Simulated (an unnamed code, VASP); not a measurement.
**AlGaN2: VASP beside the unnamed code**

```
CELL_PARAMETERS angstrom
3.15658 0.00000 0.00000
0.00000 3.15658 0.00000
0.00000 0.00000 4.42384
ATOMIC_POSITIONS crystal
Al 0.50000 0.50000 0.50000
Ga 0.00000 0.00000 0.00000
N 0.50000 0.00000 0.73826
N 0.00000 0.50000 0.26174
```

Change from the starting cell: strain +0.0050 x Voigt [1, 1, 0, 0, 0, 0], atoms carried along.

Alike in both runs: task single point; functional r2SCAN; k mesh 8 × 8 × 6; occupations gaussian, width 0.05 eV; no spin polarisation.

|  | VASP | unnamed code |
| --- | --- | --- |
| version | VASP 6.6.1 | unnamed code |
| potentials or method | VASP PAW PBE potentials, release 64 (Al, Ga_d, N_h) | scalar-relativistic, plane waves, PAW |
| plane-wave cutoff (eV) | 1460 | 500 |
| valence electrons in the cell | 26 | 26 |

```csv
,VASP,unnamed code,unnamed code less VASP
gap on the k mesh at the Fermi level (eV),3.29,3.28,-0.007
least direct gap on the mesh (eV),3.29,3.28,-0.007
pressure (GPa),-2.1,-2.4,-0.23
"traceless stress, the component that is largest in VASP (GPa)",0.50,0.47,-0.031
rms of the force components (eV/Å),0.002,0.034,+0.0323
```

VASP's potentials were made for PBE, not for r2SCAN. Atom by atom the forces differ by 0.036 eV/Å (rms over components).

Run times:

- unnamed code: 14 s of wall time on 1 thread of an Intel Xeon Platinum 8259CL (Skylake/Cascade Lake), started by `dft run input.yaml --threads 1 --pin off --max-ram 2560MiB --backend cpu --events-out ev --progress --plain --runs-dir out`.

Each run was timed once on a shared host, so it is rough. A time includes anything else that the run computed. The unnamed code was a development build. These times show the scale of the cost.
